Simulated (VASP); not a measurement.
Set up this calculation in VASP 6.6.1, as the native input.

* Task: single point
* Functional: r2SCAN
* Potentials or basis: VASP PAW PBE potentials, release 64 (Lu, H, O)
* Cutoff: 520 eV
* k mesh: 3 × 3 × 5
* Occupations: gaussian, width 0.01 eV
* Spin: no spin polarisation
* Dipole correction: no
* Further INCAR settings: ALGO = Normal; EDIFF = 1e-06; NBANDS = 59

The system is LuH3O3.

```xyz
14
Lattice="6.2256 0.0000 0.0000 -3.1128 5.3915 0.0000 0.0000 0.0000 3.4634" Properties=species:S:1:pos:R:3 pbc="T T T"
Lu    3.1128    1.7972    2.5976
Lu    0.0000    3.5944    0.8659
H     3.1111    3.8976    0.8659
H     1.2947    0.7454    0.8659
H    -1.8199    4.6431    2.5976
H     4.9327    0.7485    0.8659
H     1.8182    4.6461    2.5976
H     0.0018    1.4939    2.5976
O     3.8261    3.2406    0.8659
O     1.5062    1.6932    0.8659
O    -0.8934    4.9338    2.5976
O     4.0062    0.4578    0.8659
O     1.6066    3.6983    2.5976
O    -0.7133    2.1510    2.5976
```

These files were run (other wordings do the same):

POSCAR

```
LuH3O3
1.0
    6.2256260000      0.0000000000      0.0000000000
   -3.1128130000      5.3915500000      0.0000000000
    0.0000000000      0.0000000000      3.4634080000
Lu H O
2 6 6
Direct
    0.6666666667      0.3333333333      0.7500000000
    0.3333333333      0.6666666667      0.2500000000
    0.8611750000      0.7229140000      0.2500000000
    0.2770860000      0.1382610000      0.2500000000
    0.1382610000      0.8611750000      0.7500000000
    0.8617390000      0.1388250000      0.2500000000
    0.7229140000      0.8617390000      0.7500000000
    0.1388250000      0.2770860000      0.7500000000
    0.9150920000      0.6010450000      0.2500000000
    0.3989550000      0.3140470000      0.2500000000
    0.3140470000      0.9150920000      0.7500000000
    0.6859530000      0.0849080000      0.2500000000
    0.6010450000      0.6859530000      0.7500000000
    0.0849080000      0.3989550000      0.7500000000
```

INCAR.step1

```
SYSTEM = LuH3O3
PREC = Accurate
ENCUT = 520
ISMEAR = 0
SIGMA = 0.01
LREAL = .False.
LASPH = .True.
NELM = 60
NBANDS = 59
GGA = PE
ALGO = Normal
EDIFF = 1E-4
LWAVE = .True.
LCHARG = .False.
```

INCAR.step2

```
SYSTEM = LuH3O3
PREC = Accurate
ENCUT = 520
EDIFF = 1E-6
ISMEAR = 0
SIGMA = 0.01
LREAL = .False.
LASPH = .True.
NELM = 60
ALGO = Normal
ISIF = 2
LWAVE = .False.
LCHARG = .True.
METAGGA = R2SCAN
LMIXTAU = .True.
LELF = .True.
LVHAR = .True.
NBANDS = 59
ISTART = 1
```

KPOINTS

```
regular mesh
0
Gamma
  3 3 5
  0 0 0
```

Potentials or basis: VASP PAW PBE potentials, release 64 (Lu, H, O).

The run is started by

```console
$ cat potpaw_PBE.64/Lu/POTCAR potpaw_PBE.64/H/POTCAR potpaw_PBE.64/O/POTCAR > POTCAR
$ cp INCAR.step1 INCAR
$ mpirun -np 1 vasp_std > vasp.out
$ cp INCAR.step2 INCAR
$ mpirun -np 1 vasp_std > vasp.out
```

It gave:

```
Pressure               : -1.4 GPa
Largest force          : 0.360 eV/Å
Band gap on the k mesh : 4.14 eV
```

Caveat: the PAW data sets were made with another functional, which shifts forces and pressure a little; spin-orbit coupling is left out, which moves the levels of the heavy elements.

It took 5.1 min on 1 thread of Intel(R) Xeon(R) Platinum 8259CL CPU @ 2.50GHz (Skylake/Cascade Lake), with other jobs on the host, peak memory 0.29 GiB.
